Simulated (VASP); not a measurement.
Here is a VASP 6.6.1 calculation.

POSCAR

```
BiB
1.0
    3.8548006547     -0.0963700164      0.0000000000
   -2.0108592097      3.3865403017      0.0000000000
    0.0000000000      0.0000000000     24.6000000000
B Bi
1 1
Direct
    0.3376465283      0.6669578730      0.3234914512
    0.6623534717      0.3330421270      0.3431752155
```

Contents of INCAR.step1:

```
  ALGO = Normal
  DIPOL = 0.5 0.5 0.333
  EDIFF = 1E-5
  ENCUT = 420
  GGA = PE
  GGA_COMPAT = F
  IDIPOL = 3
  ISIF = 2
  ISMEAR = 0
  LASPH = T
  LCHARG = F
  LDIPOL = T
  LREAL = F
  LWAVE = T
  NBANDS = 16
  NELM = 120
  NELMDL = -8
  PREC = Accurate
  SIGMA = 0.01
```

Contents of INCAR.step2:

```
  ALGO = Normal
  DIPOL = 0.5 0.5 0.333
  EDIFF = 1E-6
  ENCUT = 420
  GGA = PE
  GGA_COMPAT = F
  HFSCREEN = 0.2079
  IDIPOL = 3
  ISIF = 2
  ISMEAR = 0
  ISTART = 1
  LASPH = T
  LCHARG = F
  LDIPOL = T
  LHFCALC = T
  LREAL = F
  LWAVE = F
  NBANDS = 16
  NELM = 120
  PREC = Accurate
  PRECFOCK = Normal
  SIGMA = 0.01
```

KPOINTS

```
k-points
0
Gamma
  6 6 1
```

Potentials or basis: VASP PAW PBE potentials, release 64 (B, Bi_d).

Run with:

```sh
$ cat potpaw_PBE.64/B/POTCAR potpaw_PBE.64/Bi_d/POTCAR > POTCAR
$ cp INCAR.step1 INCAR
$ mpirun -np 1 vasp_std > vasp.out
$ cp INCAR.step2 INCAR
$ mpirun -np 1 vasp_std > vasp.out
```

**Question.** What does it give for the band gap on the k mesh?

**Answer.** 0.87 eV.

**Question.** Predict the largest force.

**Answer.** 0.045 eV/Å.

Forces in eV/Å, atoms in the order of the input:
```
B   -0.042  0.000  0.017
Bi   0.042  0.000 -0.017
```

Caveat: the cell differs from its parent crystal (shear xy strain -5.0%); the PAW data sets were made with another functional, which shifts forces and pressure a little; spin-orbit coupling is left out, which moves the levels of the heavy elements.

The HSE06 single point behind this (2 atoms in its input) took 75 min on one MPI rank of Intel Xeon 8259CL. The host was shared with other jobs, which can slow a run.
